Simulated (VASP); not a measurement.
Here is a VASP 6.6.1 calculation.

The input INCAR:

```
SYSTEM = Hf
ALGO     = Normal         ! electronic algorithm
EDIFF    = 1E-6           ! SCF threshold, eV
ENCUT    = 520            ! plane-wave cutoff, eV
GGA      = PE             ! functional
ISIF     = 2              ! what is computed and relaxed
ISMEAR   = -1             ! smearing method
LASPH    = .True.         ! aspherical terms in the spheres
LCHARG   = .True.         ! write CHGCAR
LELF     = .True.         ! ELF
LREAL    = .False.        ! projectors in reciprocal space
LVHAR    = .True.       
LWAVE    = .False.        ! write WAVECAR
NBANDS   = 11             ! bands
NELM     = 80             ! most SCF steps
PREC     = Accurate       ! precision mode
SIGMA    = 0.15           ! smearing width, eV
```

File KPOINTS:

```
k-points
0
Gamma
  16 16 16
  0 0 0
```

Contents of POSCAR:

```
Hf
1.0
   -1.7735988343      1.7735988343      1.7735988343
    1.7735988343     -1.7735988343      1.7735988343
    1.7735988343      1.7735988343     -1.7735988343
Hf
1
Direct
    0.0000000000      0.0000000000      0.0000000000
```

Potentials or basis: VASP PAW PBE potentials, release 64 (Hf_pv).

Run with:

```sh
$ cat potpaw_PBE.64/Hf_pv/POTCAR > POTCAR
$ mpirun -np 1 vasp_std > vasp.out
```

Q: Predict the band gap on the k mesh.

A: Zero (band 5 reaches 6.12 eV, above the bottom of band 6 at 3.85 eV).

Q: Estimate the pressure.

A: 0.2 GPa.

Caveat: spin-orbit coupling is left out, which moves the levels of the heavy elements.

Timing: the PBE single point behind this took 34 s (wall time) on one MPI rank of Intel Xeon 6975P-C. The host was shared, so the time is rough.
